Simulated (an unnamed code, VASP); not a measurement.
# NaTi in VASP and in the unnamed code

```xyz
2
Lattice="1.4405 0.8317 6.0101 -1.4405 0.8317 6.0101 0.0000 -1.6633 6.0101" Properties=species:S:1:pos:R:3 pbc="T T T"
Na    0.0000    0.0000    0.0000
Ti    0.0000    0.0000    9.0152
```

Alike in both runs: functional PBE; k mesh 6 × 6 × 6; occupations gaussian, width 0.1 eV; no spin polarisation.

The unnamed code relaxed the structure, and its values are those at the end. VASP's run is a single point on that final structure, the one shown.

|  | VASP | unnamed code |
| --- | --- | --- |
| version | VASP 6.6.1 | unnamed code |
| potentials or method | VASP PAW PBE potentials, release 64 (Na_pv, Ti_sv) | scalar-relativistic, plane waves, PAW |
| plane-wave cutoff (eV) | 520 | 420 |
| valence electrons in the cell | 19 | 21 |

```tsv
	VASP	unnamed code	unnamed code less VASP
gap on the k mesh at the Fermi level (eV)	none	none	-
pressure (GPa)	-0.1	-0.1	+0.03
```

A gap of «none» marks a metal or a gap that the smearing closes. The functional is the same, so the differences come from potentials, cutoffs and numerics. VASP's potentials hold 19 valence electrons a cell and the unnamed code's 21, so a difference there can come from the potentials and not from the codes.

The k mesh is coarse, so the values compare programs but aren't converged.

Run times:

|  | VASP | unnamed code |
| --- | --- | --- |
| wall time | not given | 21 s |
| run on | 1 core | 1 thread |
| processor | Intel Xeon 6975P-C (Granite Rapids) | Intel Xeon Platinum 8259CL (Skylake/Cascade Lake) |
| launch command | `mpirun -np 1 vasp_std > vasp.out` | `dft run input.yaml --threads 1 --pin off --max-ram 2560MiB --backend cpu --events-out ev --progress --plain --runs-dir out` |

Each run was timed once on a host shared with other jobs, which can slow it. The unnamed code's time covers its whole relaxation, of 11 steps. The unnamed code was a development build.
